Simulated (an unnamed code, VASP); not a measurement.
## One calculation of K2S, two programs

```xyz
3
Lattice="0.0000 3.6558 3.6558 3.6558 0.0000 3.6558 3.6558 3.6558 0.0000" Properties=species:S:1:pos:R:3 pbc="T T T"
S     0.0000    0.0000    0.0000
K     1.8279    1.8279    1.8279
K     5.4837    5.4837    5.4837
```

Change from the starting cell: volume scaled by 0.9405, crystal datasets.

Alike in both runs: task electric field gradients; functional PBE; k mesh 10 × 10 × 10; occupations fermi-dirac, width 0.03 eV; no spin polarisation.

```csv
,VASP,unnamed code
version,VASP 6.6.1,unnamed code
potentials or method,"VASP PAW PBE potentials, release 64 (S, K_sv), cutoff 400 eV","all-electron PAW with datasets made for the crystal, scalar-relativistic"
```

|  | VASP | unnamed code | unnamed code less VASP |
| --- | --- | --- | --- |
| gap on the k mesh at the Fermi level (eV) | 2.48 | 2.48 | +0.001 |
| pressure (GPa) | 1.3 | 1.3 | -0.06 |

The unnamed code ran all-electron here, and VASP with PAW potentials.

Time and hardware:

|  | VASP | unnamed code |
| --- | --- | --- |
| wall time | not given | 33 s |
| run on | 1 core | 1 thread |
| processor | AMD EPYC 9R45 (Zen 5) | Intel Xeon at 2.5 GHz (Skylake/Cascade Lake) |
| launch command | `mpirun -np 1 vasp_std > vasp.out` | `dft run input.yaml --threads 1 --pin off --max-ram 4096MiB --backend cpu --events-out ev --progress --plain --runs-dir out` |

Each time is that of a single run on a shared host, so it is rough. A time includes anything else that the run computed. The unnamed code was a development build.
